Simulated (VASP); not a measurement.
Write the native input for VASP 6.6.1 that does the following.

```yaml
Task: relaxation of cell and atoms
Functional: PBE
Potentials_or_basis: VASP PAW PBE potentials, release 64 (Al, O)
Cutoff: 600 eV
k_mesh: 4 × 4 × 4
Occupations: gaussian, width 0.2 eV
Spin: no spin polarisation
Dipole_correction: no
Further_INCAR_settings: ALGO = Normal; EDIFF = 1e-07; IBRION = 2; EDIFFG = -0.08; NSW = 36; ISIF = 3
```

The structure of Al6O lies in POSCAR:

```
Al6O
1.0
    4.5315538100      0.0000000000      0.0000000000
    0.0000000000      4.5315538100      0.0000000000
    0.0000000000      0.0000000000      4.5315538100
Al O
6 1
Direct
    0.6989178100      0.0000000000      0.0000000000
    0.3010821900      0.0000000000      0.0000000000
    0.0000000000      0.0000000000      0.6989178100
    0.0000000000      0.0000000000      0.3010821900
    0.0000000000      0.3010821900      0.0000000000
    0.0000000000      0.6989178100      0.0000000000
    0.5000000000      0.5000000000      0.5000000000
```

The cell was generated, and may not be a known phase.

One way to write it, as run:

INCAR

```
SYSTEM = Al6O
ALGO = Normal ; EDIFF = 1E-7
EDIFFG = -0.08 ; ENCUT = 600
GGA = PE ; GGA_COMPAT = .False.
IBRION = 2 ; ISIF = 3
ISMEAR = 0 ; LASPH = .True.
LCHARG = .False. ; LREAL = .False.
LWAVE = .False. ; NELM = 120
NELMIN = 4 ; NSW = 36
PREC = Accurate ; SIGMA = 0.2
```

KPOINTS

```
k-points
0
Gamma
  4 4 4
  0 0 0
```

Potentials or basis: VASP PAW PBE potentials, release 64 (Al, O).

The run is started by

```console
$ cat potpaw_PBE.64/Al/POTCAR potpaw_PBE.64/O/POTCAR > POTCAR
$ mpirun -np 1 vasp_std > vasp.out
```

Results of the run:

```json
{
  "Relaxed volume": "33.17 Å³/atom",
  "Relaxed cell": "a = 6.147 Å, b = 6.147 Å, c = 6.147 Å, α = 90.00°, β = 90.00°, γ = 90.00°",
  "Space group after relaxing (to 0.1 Å)": "Pm-3m (No. 221)",
  "Pressure after relaxing": "-0.2 GPa",
  "Largest force after relaxing": "0.069 eV/Å",
  "Band gap on the k mesh": "zero (bands 12 and 13 overlap by 0.82 eV)"
}
```

Caveat: the volume moved by over 15 % at a fixed basis, so the end points are rough; the relaxation stopped at a loose force limit of 0.08 eV/Å, so its end isn't a converged minimum.

Wall time 14 min on 1 thread of Intel(R) Xeon(R) Processor (Emerald Rapids), on a shared host, peak memory 0.22 GiB.
